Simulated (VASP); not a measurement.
# AlFe (CsCl type) (Pm-3m) in VASP: further runs

The runs below take AlFe (CsCl type) through single point, with HSE06.

Everything below comes from runs of VASP 6.6.1. Logs are shortened: lines on timing, memory, paths and dates and some standing lists are left out, and cuts for length are marked.

## 1. The cell of the first run

It takes space group Pm-3m (No. 221, cubic). Conventional cell: a = 2.791 Å, b = 2.791 Å, c = 2.791 Å, α = 90.00°, β = 90.00°, γ = 90.00°. Within 3.2 Å of Fe (site symmetry m-3m) lie 8 Al at 2.42 Å and 6 Fe at 2.79 Å. Al (site symmetry m-3m) has 8 Fe at 2.42 Å and 6 Al at 2.79 Å within 3.2 Å.

## 2. Single point, HSE06

POSCAR reads:

```
AlFe
1.0
    2.7913299312      0.0000000000      0.0000000000
    0.0000000000      2.7913299312      0.0000000000
    0.0000000000      0.0000000000      2.7913299312
Fe Al
1 1
Direct
    0.0000000000      0.0000000000      0.0000000000
    0.5000000000      0.5000000000      0.5000000000
```

INCAR.step1 reads:

```
PREC = Accurate ; ENCUT = 520
EDIFF = 1E-5 ; ISMEAR = -1
SIGMA = 0.1 ; LREAL = False
LASPH = True ; NELM = 100
ALGO = Normal ; ISIF = 2
LWAVE = True ; GGA = PE
NBANDS = 12
```

INCAR.step2 reads:

```
PREC = Accurate ; ENCUT = 520
EDIFF = 1E-6 ; ISMEAR = -1
SIGMA = 0.1 ; LREAL = False
LASPH = True ; NELM = 100
ALGO = Normal ; ISIF = 2
LWAVE = False ; LCHARG = True
GGA = PE ; LHFCALC = True
HFSCREEN = 0.2079 ; PRECFOCK = Normal
LELF = True ; LVHAR = True
ISTART = 1 ; NBANDS = 12
```

KPOINTS reads:

```
Automatic mesh
0
Gamma
  4 4 4
```

Potentials or basis: VASP PAW PBE potentials, release 64 (Fe, Al).

Command:

```console
$ cat potpaw_PBE.64/Fe/POTCAR potpaw_PBE.64/Al/POTCAR > POTCAR
$ cp INCAR.step1 INCAR
$ mpirun -np 1 vasp_std > vasp.out
$ cp INCAR.step2 INCAR
$ mpirun -np 1 vasp_std > vasp.out
```

OUTCAR:

```text
PREC = Accurate
   ENCUT = 520
   EDIFF = 1E-6
   ISMEAR = -1
   LREAL = False
   LASPH = True
   NELM = 100
   ISIF = 2
   GGA = PE
   LHFCALC = True
   HFSCREEN = 0.2079
   PRECFOCK = Normal
   ISTART = 1

 ion  position               nearest neighbor table
   1  0.000  0.000  0.000-   2 2.42   2 2.42   2 2.42   2 2.42   2 2.42   2 2.42   2 2.42   2 2.42

   2  0.500  0.500  0.500-   1 2.42   1 2.42   1 2.42   1 2.42   1 2.42   1 2.42   1 2.42   1 2.42

  LATTYP: Found a simple cubic cell.
 ALAT       =     2.7913299312

  Lattice vectors:

 A1 = (   2.7913299312,   0.0000000000,   0.0000000000)
 A2 = (   0.0000000000,   2.7913299312,   0.0000000000)
 A3 = (   0.0000000000,   0.0000000000,   2.7913299312)

Analysis of symmetry for initial positions (statically):
=====================================================================
 Subroutine PRICEL returns:
 Original cell was already a primitive cell.

 Routine SETGRP: Setting up the symmetry group for a
 simple cubic supercell.

 Subroutine GETGRP returns: Found 48 space group operations
 (whereof 48 operations were pure point group operations)
 out of a pool of 48 trial point group operations.

The static configuration has the point symmetry O_h .

Analysis of symmetry for dynamics (positions and initial velocities):
=====================================================================
 Subroutine PRICEL returns:
 Original cell was already a primitive cell.

 Routine SETGRP: Setting up the symmetry group for a
 simple cubic supercell.

 Subroutine GETGRP returns: Found 48 space group operations
 (whereof 48 operations were pure point group operations)
 out of a pool of 48 trial point group operations.

The dynamic configuration has the point symmetry O_h .

 Subroutine INISYM returns: Found 48 space group operations
 (whereof 48 operations are pure point group operations),
 and found     1 'primitive' translations

----------------------------------------------------------------------------------------

                                     Primitive cell

  volume of cell :      21.7487

  direct lattice vectors                    reciprocal lattice vectors
     2.791329931  0.000000000  0.000000000     0.358252168  0.000000000  0.000000000
     0.000000000  2.791329931  0.000000000     0.000000000  0.358252168  0.000000000
[... 86 lines left out ...]
   EFERMI_NEDOS =   21; number of points for ismear=-14 and -15
   IALGO  =     38    algorithm
   IMIX   =      1    mixing-type and parameters
     AMIX     =   0.40;   BMIX     =  1.00
     AMIX_MAG =   1.60;   BMIX_MAG =  1.00
  volume/ion in A,a.u.               =      10.87        73.38
  Fermi-wavevector in a.u.,A,eV,Ry     =   1.304351  2.464866 23.148029  1.701332
  Thomas-Fermi vector in A             =   2.435293
   LORBIT       =      0    0 simple, 1 ext, 2 COOP (PROOUT), +10 PAW based schemes
   GGA     = PE    functional components
   LHFCALC =     T    Hartree Fock is set to
   PRECFOCK=normal    Normal, Fast or Accurate (Low or Medium for compatibility)
   ENCUT4O =  -1.0   cutoff for four orbital integrals eV
   NKREDX  =     1    reduce k-point grid by
   NKREDY  =     1    reduce k-point grid by
   NKREDZ  =     1    reduce k-point grid by
   AEXX    =    0.2500 exact exchange contribution
   HFSCREEN=    0.2079 screening length (either q_TF or 0.3 A-1)
   HFSCREENC=   0.2079 screening length for correlation (either q_TF or 0.3 A-1)
   ENCUTFOCK=  -1.0 apply spherical cutoff to Coloumb kernel
   IVDW    =     0    specifies the selected vdW correction
   LEPSILON=     F    determine dielectric tensor
   LRPA    =     F    only Hartree local field effects (RPA)
 non-spin polarized calculation
  energy-cutoff  :      520.00
  volume of cell :       21.75
 maximum number of plane-waves:       624
 NGX is ok and might be reduce to    24
  NGX = 16; NGY = 16; NGZ = 16

 number of electron      11.0000002 magnetization

 Free energy of the ion-electron system (eV)
  ---------------------------------------------------
  ext. energy  EPLUGINS =         0.00000000
  ---------------------------------------------------
  free energy    TOTEN  =       -15.13226254 eV

  energy without entropy =      -15.10430431  energy(sigma->0) =      -15.11828343

 E-fermi :   8.2614     XC(G=0): -10.2427

 val. band max:        8.2237786005   @ k =   0.2500   0.0000   0.0000
 cond. band min:       8.3415969439   @ k =   0.5000   0.0000   0.0000
 fundamental gap:      0.1178183433
 Fermi energy:         8.2613611671

 k-point     1 :       0.0000    0.0000    0.0000
  band No.  band energies     occupation
      1      -3.5428      2.00000
      2       5.7258      2.00000
      3       5.7258      2.00000
      4       8.1098      1.63992
      5       8.1098      1.63989
      6       8.1098      1.63987
      7      16.4907      0.00000
      8      16.4907      0.00000
      9      16.4907      0.00000
     10      19.9502      0.00000
     11      19.9502      0.00000
     12      27.7682      0.00000
[... 121 lines left out ...]
 k-point    10 :       0.5000    0.5000    0.5000
  band No.  band energies     occupation
      1       3.9489      2.00000
      2       3.9489      2.00000
      3       3.9489      2.00000
      4      10.5190      0.00000
      5      10.5190      0.00000
      6      12.4092      0.00000
      7      12.4092      0.00000
      8      12.4092      0.00000
      9      14.5756      0.00000
     10      16.3059      0.00000
     11      16.3059      0.00000
     12      16.3059      0.00000

------------------------ aborting loop because EDIFF is reached ----------------------------------------

  FORCE on cell =-STRESS in cart. coord.  units (eV):
  Direction    XX          YY          ZZ          XY          YZ          ZX
  --------------------------------------------------------------------------------------
  -------------------------------------------------------------------------------------
  Total        0.8351584      0.8351584      0.8351584      0.0000000      0.0000000      0.0000000
  in kB       61.5241914     61.5241914     61.5241914      0.0000000      0.0000000      0.0000000
  external PRESSURE =      61.5241914 kB  Pullay stress =       0.0000000 kB

 VOLUME and BASIS-vectors are now :
 -----------------------------------------------------------------------------
  energy-cutoff  :      520.00
  volume of cell :       21.75
      direct lattice vectors                 reciprocal lattice vectors
     2.791329931  0.000000000  0.000000000     0.358252168  0.000000000  0.000000000
     0.000000000  2.791329931  0.000000000     0.000000000  0.358252168  0.000000000
     0.000000000  0.000000000  2.791329931     0.000000000  0.000000000  0.358252168

 POSITION                                       TOTAL-FORCE (eV/Angst)
 -----------------------------------------------------------------------------------
      0.00000      0.00000      0.00000         0.000000      0.000000      0.000000
      1.39566      1.39566      1.39566         0.000000      0.000000      0.000000
 -----------------------------------------------------------------------------------
    total drift:                               -0.000001     -0.000001     -0.000001

  FREE ENERGIE OF THE ION-ELECTRON SYSTEM (eV)
  ---------------------------------------------------
  free  energy   TOTEN  =       -15.1322625381 eV

  energy  without entropy=      -15.1043043119  energy(sigma->0) =      -15.11828343
```

Wall time 2.6 min (1 thread of AMD EPYC 7R43 (Zen 3), shared host); peak memory 0.2 GiB.

What came out:

```yaml
Free_energy: -15.1323 eV
Pressure: 6.2 GPa
Band_gap_on_the_k_mesh: zero (an odd number of electrons rules out a gap without spin polarisation)
```

Levels at points of the mesh, in eV from the Fermi level:
```csv
k point,band 4,band 5,band 6,band 7,band 8,band 9
"(0.00, 0.00, 0.00)",-0.15,-0.15,-0.15,8.23,8.23,8.23
"(0.50, 0.00, 0.00)",-1.42,-1.42,0.08,2.88,10.19,13.36
"(0.50, 0.50, 0.00)",-2.04,-1.09,-1.09,2.28,5.48,6.07
"(0.50, 0.50, 0.50)",2.26,2.26,4.15,4.15,4.15,6.31
```

Caveat: the k points lie up to 0.56 Å⁻¹ apart, too coarse for converged energies and pressures of a metal; the PAW data sets were made with another functional, which shifts forces and pressure a little; the run has no spin polarisation. Spin polarisation is off, so any magnetic state and its effect on volume and gap are missing.

## 3. Single point, HSE06

This run uses another cell than the first one, of 11.23 Å³/atom.

POSCAR reads:

```
AlFe
1.0
    2.8213465331      0.0000000000      0.0000000000
    0.0000000000      2.8213465331      0.0000000000
    0.0000000000      0.0000000000      2.8213465331
Fe Al
1 1
Direct
    0.0000000000      0.0000000000      0.0000000000
    0.5000000000      0.5000000000      0.5000000000
```

INCAR.step1 reads:

```
PREC = Accurate
ENCUT = 520
EDIFF = 1E-5
ISMEAR = -1
SIGMA = 0.1
LREAL = False
LASPH = True
NELM = 60
ALGO = Normal
ISIF = 2
LWAVE = True
LCHARG = False
GGA = PE
NBANDS = 12
```

INCAR.step2 reads:

```
PREC = Accurate
ENCUT = 520
EDIFF = 1E-6
ISMEAR = -1
SIGMA = 0.1
LREAL = False
LASPH = True
NELM = 60
ALGO = Normal
ISIF = 2
LWAVE = False
LCHARG = False
GGA = PE
LHFCALC = True
HFSCREEN = 0.2079
PRECFOCK = Normal
ISTART = 1
NBANDS = 12
```

KPOINTS is that of step 2.

Potentials or basis: VASP PAW PBE potentials, release 64 (Fe, Al).

Command:

```console
$ cat potpaw_PBE.64/Fe/POTCAR potpaw_PBE.64/Al/POTCAR > POTCAR
$ cp INCAR.step1 INCAR
$ mpirun -np 1 vasp_std > vasp.out
$ cp INCAR.step2 INCAR
$ mpirun -np 1 vasp_std > vasp.out
```

Run time: 2.5 min. Hardware: 1 thread of AMD EPYC 7R43 (Zen 3), shared host; peak memory 0.2 GiB.

It converged, with:

```yaml
Free_energy: -15.1438 eV
Pressure: -0.9 GPa
Band_gap_on_the_k_mesh: zero (an odd number of electrons rules out a gap without spin polarisation)
```

Levels at points of the mesh, in eV from the Fermi level:
| k point | band 2 | band 3 | band 4 | band 5 | band 6 | band 7 | band 8 | band 9 | band 10 | band 11 |
| --- | --- | --- | --- | --- | --- | --- | --- | --- | --- | --- |
| (0.00, 0.00, 0.00) | -2.38 | -2.38 | -0.15 | -0.15 | -0.15 | 8.02 | 8.02 | 8.02 | 11.50 | 11.50 |
| (0.50, 0.00, 0.00) | -6.56 | -1.54 | -1.36 | -1.36 | 0.07 | 2.80 | 10.13 | 13.14 | 13.14 | 14.40 |
| (0.50, 0.50, 0.00) | -2.40 | -2.00 | -2.00 | -1.04 | -1.04 | 2.24 | 5.31 | 5.81 | 15.13 | 18.32 |
| (0.50, 0.50, 0.50) | -4.16 | -4.16 | 2.21 | 2.21 | 4.11 | 4.11 | 4.11 | 5.97 | 7.80 | 7.80 |

Caveat: the k points lie up to 0.56 Å⁻¹ apart, too coarse for converged energies and pressures of a metal; the PAW data sets were made with another functional, which shifts forces and pressure a little; the run has no spin polarisation.

## 4. Single point, HSE06

This run uses another cell than the first one, of 11.23 Å³/atom.

POSCAR is that of step 3.

INCAR.step1 reads:

```
SYSTEM = AlFe
PREC = Accurate ; ENCUT = 520
EDIFF = 1E-5 ; ISMEAR = -1
SIGMA = 0.1 ; LREAL = .False.
LASPH = .True. ; NELM = 80
ALGO = Normal ; ISIF = 2
LWAVE = .True. ; LCHARG = .False.
GGA = PE ; NBANDS = 12
```

INCAR.step2 reads:

```
SYSTEM = AlFe
PREC = Accurate ; ENCUT = 520
EDIFF = 1E-6 ; ISMEAR = -1
SIGMA = 0.1 ; LREAL = .False.
LASPH = .True. ; NELM = 80
ALGO = Normal ; ISIF = 2
LWAVE = .False. ; LCHARG = .False.
GGA = PE ; LHFCALC = .True.
HFSCREEN = 0.2079 ; PRECFOCK = Normal
ISTART = 1 ; NBANDS = 12
```

KPOINTS reads:

```
Automatic mesh
0
Gamma
  4 4 4
  0 0 0
```

Command:

```console
$ cat potpaw_PBE.64/Fe/POTCAR potpaw_PBE.64/Al/POTCAR > POTCAR
$ cp INCAR.step1 INCAR
$ mpirun -np 1 vasp_std > vasp.out
$ cp INCAR.step2 INCAR
$ mpirun -np 1 vasp_std > vasp.out
```

It took 2.9 min on 1 thread of AMD EPYC 7R43 (Zen 3), shared host; peak memory 0.2 GiB.

The run converged. Its results:

| Property | Result |
| --- | --- |
| Free energy | -15.1438 eV |
| Pressure | -0.9 GPa |
| Band gap on the k mesh | zero (an odd number of electrons rules out a gap without spin polarisation) |

Levels at points of the mesh, in eV from the Fermi level:
| k point | band 2 | band 3 | band 4 | band 5 | band 6 | band 7 | band 8 | band 9 | band 10 | band 11 |
| --- | --- | --- | --- | --- | --- | --- | --- | --- | --- | --- |
| (0.00, 0.00, 0.00) | -2.38 | -2.38 | -0.15 | -0.15 | -0.15 | 8.02 | 8.02 | 8.02 | 11.50 | 11.50 |
| (0.50, 0.00, 0.00) | -6.56 | -1.54 | -1.36 | -1.36 | 0.07 | 2.80 | 10.13 | 13.14 | 13.14 | 14.40 |
| (0.50, 0.50, 0.00) | -2.40 | -2.00 | -2.00 | -1.04 | -1.04 | 2.24 | 5.31 | 5.81 | 15.13 | 18.32 |
| (0.50, 0.50, 0.50) | -4.16 | -4.16 | 2.21 | 2.21 | 4.11 | 4.11 | 4.11 | 5.97 | 7.80 | 7.80 |

Caveat: the k points lie up to 0.56 Å⁻¹ apart, too coarse for converged energies and pressures of a metal; the PAW data sets were made with another functional, which shifts forces and pressure a little; the run has no spin polarisation.

## 5. Single point, HSE06

This run uses another cell than the first one, of 11.58 Å³/atom.

POSCAR reads:

```
AlFe
1.0
    2.8507376746      0.0000000000      0.0000000000
    0.0000000000      2.8507376746      0.0000000000
    0.0000000000      0.0000000000      2.8507376746
Fe Al
1 1
Direct
    0.0000000000      0.0000000000      0.0000000000
    0.5000000000      0.5000000000      0.5000000000
```

INCAR.step1 reads:

```
SYSTEM = AlFe
ALGO = Normal
EDIFF = 1E-5
ENCUT = 520
GGA = PE
ISIF = 2
ISMEAR = -1
LASPH = .True.
LREAL = .False.
LWAVE = .True.
NBANDS = 12
NELM = 60
PREC = Accurate
SIGMA = 0.1
```

INCAR.step2 reads:

```
SYSTEM = AlFe
ALGO = Normal
EDIFF = 1E-7
ENCUT = 520
GGA = PE
HFSCREEN = 0.2079
ISIF = 2
ISMEAR = -1
ISTART = 1
LASPH = .True.
LCHARG = .True.
LELF = .True.
LHFCALC = .True.
LREAL = .False.
LVHAR = .True.
LWAVE = .False.
NBANDS = 12
NELM = 60
PREC = Accurate
PRECFOCK = Normal
SIGMA = 0.1
```

KPOINTS reads:

```
k-points
0
Gamma
  4 4 4
  0 0 0
```

Potentials or basis: VASP PAW PBE potentials, release 64 (Fe, Al).

Command:

```console
$ cat potpaw_PBE.64/Fe/POTCAR potpaw_PBE.64/Al/POTCAR > POTCAR
$ cp INCAR.step1 INCAR
$ mpirun -np 1 vasp_std > vasp.out
$ cp INCAR.step2 INCAR
$ mpirun -np 1 vasp_std > vasp.out
```

OUTCAR:

```text
SYSTEM = AlFe
   EDIFF = 1E-7
   ENCUT = 520
   GGA = PE
   HFSCREEN = 0.2079
   ISIF = 2
   ISMEAR = -1
   ISTART = 1
   LASPH = .True.
   LHFCALC = .True.
   LREAL = .False.
   NELM = 60
   PREC = Accurate
   PRECFOCK = Normal

 ion  position               nearest neighbor table
   1  0.000  0.000  0.000-   2 2.47   2 2.47   2 2.47   2 2.47   2 2.47   2 2.47   2 2.47   2 2.47

   2  0.500  0.500  0.500-   1 2.47   1 2.47   1 2.47   1 2.47   1 2.47   1 2.47   1 2.47   1 2.47

[... 332 lines left out ...]

------------------------ aborting loop because EDIFF is reached ----------------------------------------

  FORCE on cell =-STRESS in cart. coord.  units (eV):
  Direction    XX          YY          ZZ          XY          YZ          ZX
  --------------------------------------------------------------------------------------
  -------------------------------------------------------------------------------------
  Total       -0.9846057     -0.9846057     -0.9846057     -0.0000000     -0.0000000     -0.0000000
  in kB      -68.0927947    -68.0927947    -68.0927947     -0.0000000     -0.0000000     -0.0000000
  external PRESSURE =     -68.0927947 kB  Pullay stress =       0.0000000 kB

 VOLUME and BASIS-vectors are now :
 -----------------------------------------------------------------------------
  energy-cutoff  :      520.00
  volume of cell :       23.17
      direct lattice vectors                 reciprocal lattice vectors
     2.850737675  0.000000000  0.000000000     0.350786398  0.000000000  0.000000000
     0.000000000  2.850737675  0.000000000     0.000000000  0.350786398  0.000000000
     0.000000000  0.000000000  2.850737675     0.000000000  0.000000000  0.350786398

 POSITION                                       TOTAL-FORCE (eV/Angst)
 -----------------------------------------------------------------------------------
      0.00000      0.00000      0.00000         0.000000      0.000000      0.000000
      1.42537      1.42537      1.42537         0.000000      0.000000      0.000000
 -----------------------------------------------------------------------------------
    total drift:                                0.000009      0.000012      0.000010

  FREE ENERGIE OF THE ION-ELECTRON SYSTEM (eV)
  ---------------------------------------------------
  free  energy   TOTEN  =       -15.1267879813 eV

  energy  without entropy=      -15.0949072600  energy(sigma->0) =      -15.11084762
```

OSZICAR.step1:

```text
N       E                     dE             d eps       ncg     rms          rms(c)
DAV:   1     0.320816676818E+02    0.32082E+02   -0.49326E+03   240   0.928E+02
DAV:   2    -0.132182662606E+02   -0.45300E+02   -0.40804E+02   248   0.165E+02
DAV:   3    -0.146278275577E+02   -0.14096E+01   -0.13924E+01   312   0.359E+01
DAV:   4    -0.146464354030E+02   -0.18608E-01   -0.18601E-01   260   0.344E+00
DAV:   5    -0.146469662296E+02   -0.53083E-03   -0.53079E-03   280   0.680E-01    0.139E+01
DAV:   6    -0.162792114633E+02   -0.16322E+01   -0.47533E+01   260   0.975E+01    0.167E+01
DAV:   7    -0.127920634385E+02    0.34871E+01   -0.28000E+01   264   0.620E+01    0.236E+00
DAV:   8    -0.127678004472E+02    0.24263E-01   -0.14579E-01   304   0.349E+00    0.139E+00
DAV:   9    -0.127560215094E+02    0.11779E-01   -0.33704E-02   292   0.240E+00    0.316E-01
DAV:  10    -0.127556668223E+02    0.35469E-03   -0.13374E-03   328   0.458E-01    0.154E-01
DAV:  11    -0.127556528319E+02    0.13990E-04   -0.22429E-05   232   0.391E-02    0.233E-02
DAV:  12    -0.127556497347E+02    0.30971E-05   -0.16494E-05   144   0.501E-02
   1 F= -.12755650E+02 E0= -.12726861E+02  d E =-.575778E-01
```

It took 2.7 min on 1 thread of AMD EPYC 7R43 (Zen 3), shared host; peak memory 0.2 GiB.

Results:

* Free energy: -15.1268 eV
* Pressure: -6.8 GPa
* Band gap on the k mesh: zero (an odd number of electrons rules out a gap without spin polarisation)

Levels at points of the mesh, in eV from the Fermi level:
```tsv
k point	band 4	band 5	band 6	band 7	band 8	band 9
(0.00, 0.00, 0.00)	-0.14	-0.14	-0.14	7.82	7.82	7.82
(0.50, 0.00, 0.00)	-1.31	-1.31	0.06	2.74	10.07	12.92
(0.50, 0.50, 0.00)	-1.95	-0.99	-0.99	2.21	5.16	5.56
(0.50, 0.50, 0.50)	2.18	2.18	4.07	4.07	4.07	5.65
```

Caveat: the k points lie up to 0.55 Å⁻¹ apart, too coarse for converged energies and pressures of a metal; the PAW data sets were made with another functional, which shifts forces and pressure a little; the run has no spin polarisation.

[end of part 1 of 2]

The gap in the log of VASP goes by the Fermi energy; the results here count the filled bands.